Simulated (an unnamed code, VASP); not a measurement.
## One calculation of TiO2, two programs

The input INCAR:

```
SYSTEM = TiO2
PREC     = Accurate       ! precision mode
ENCUT    = 600            ! plane-wave cutoff, eV
EDIFF    = 1E-6           ! SCF threshold, eV
ISMEAR   = 0              ! smearing method
SIGMA    = 0.1            ! smearing width, eV
LREAL    = .False.        ! projectors in reciprocal space
LASPH    = .True.         ! aspherical terms in the spheres
NELM     = 150            ! most SCF steps
ALGO     = Normal         ! electronic algorithm
ISIF     = 3              ! what is computed and relaxed
LWAVE    = .False.        ! write WAVECAR
LCHARG   = .False.        ! write CHGCAR
ISPIN    = 2              ! spin polarisation
MAGMOM   = 1 1 0 0 0 0    ! initial moments
LORBIT   = 11             ! projections on sites
LMAXMIX  = 4              ! l up to which the mixer works
GGA      = PE             ! functional
IBRION   = 2              ! ionic algorithm
NSW      = 90             ! ionic steps
EDIFFG   = -0.04          ! ionic threshold
```

File KPOINTS:

```
regular mesh
0
Gamma
  4 4 4
  0 0 0
```

Contents of POSCAR:

```
TiO2
1.0
    4.1298114012      0.0000000000      0.0000000000
    0.0000000000      4.1298114012      0.0000000000
    0.0000000000      0.0000000000      5.0452170370
Ti O
2 4
Direct
    0.0000000000      0.5000000000      0.2500000000
    0.5000000000      0.0000000000      0.7500000000
    0.5000000000      0.2500000000      0.3333333333
    0.5000000000      0.7500000000      0.3333333333
    0.2500000000      0.5000000000      0.6666666667
    0.7500000000      0.5000000000      0.6666666667
```

Input for the unnamed code:

```yaml
crystal:
  lattice:
    - [4.1298114012, 0.0, 0.0]
    - [0.0, 4.1298114012, 0.0]
    - [0.0, 0.0, 5.045217037]
  atoms:
    - { symbol: Ti, position: [0.0, 0.5, 0.25], spin: 1.0 }
    - { symbol: Ti, position: [0.5, 0.0, 0.75], spin: 1.0 }
    - { symbol: O, position: [0.5, 0.25, 0.3333333333] }
    - { symbol: O, position: [0.5, 0.75, 0.3333333333] }
    - { symbol: O, position: [0.25, 0.5, 0.6666666667] }
    - { symbol: O, position: [0.75, 0.5, 0.6666666667] }
basis:
  ecutwfc: 420
kpoints:
  mp_grid: { grid: [4, 4, 4] }
hamiltonian:
  xc: pbe
scf:
  occupations: { method: gaussian, width: 0.1 }
  lower_state_search: "off"
output:
  forces: true
  stress: true
  eigenvalues: true
  populations: true
magnetization:
  spin_polarized: true
relax:
  adjacent_minimum: "off"
  f_tol: 0.04
  max_steps: 70
  cell: { stress_tol: 0.4 }
```

Alike in both runs: task relaxation of cell and atoms; functional PBE; k mesh 4 × 4 × 4; occupations gaussian, width 0.1 eV; collinear spin.

```csv
,VASP,unnamed code
version,VASP 6.6.1,unnamed code
potentials or method,"VASP PAW PBE potentials, release 64 (Ti_sv, O), cutoff 600 eV","scalar-relativistic, plane waves, PAW"
valence electrons in the cell,48,48
```

The unnamed code gave:

| Item | Value |
| --- | --- |
| gap on the k mesh at the Fermi level, each at its own relaxed structure (eV) | none |
| net moment per atom (μB) | 0.13 |
| size of the moment on the site where the two differ most (μB) | 0.16 |
| relaxed volume (Å³/atom) | 10.31 |
| relaxed length of the cell vector where the two differ most in proportion (Å) | 3.922 |

Question: Which values does VASP return?

Answer: gap on the k mesh at the Fermi level, each at its own relaxed structure (eV): none; net moment per atom (μB): 0.00; size of the moment on the site where the two differ most (μB): 0.00; relaxed volume (Å³/atom): 10.12; relaxed length of the cell vector where the two differ most in proportion (Å): 3.781.

The net moments are unlike, so the other rows may belong to different states. Site moments also hang on the region over which each program counts them. A gap of «none» marks a metal or a gap that the smearing closes.

The k mesh is coarse, so the values compare programs but aren't converged. Noted on VASP's run: the volume moved by over 15 %.

Time and hardware:

|  | unnamed code | VASP |
| --- | --- | --- |
| wall time | 92 s | not given |
| run on | 1 thread | 1 core |
| processor | Intel Xeon 6975P-C (Granite Rapids) | Intel Xeon 8259CL |
| launch command | `dft run input.yaml --threads 1 --pin off --max-ram 2560MiB --backend cpu --events-out ev --progress --plain --runs-dir out` | `mpirun -np 1 vasp_std > vasp.out` |

Each run was timed once on a shared host, so it is rough. The unnamed code's time covers its whole relaxation, of 14 steps. The unnamed code was a development build. These times show the scale of the cost.
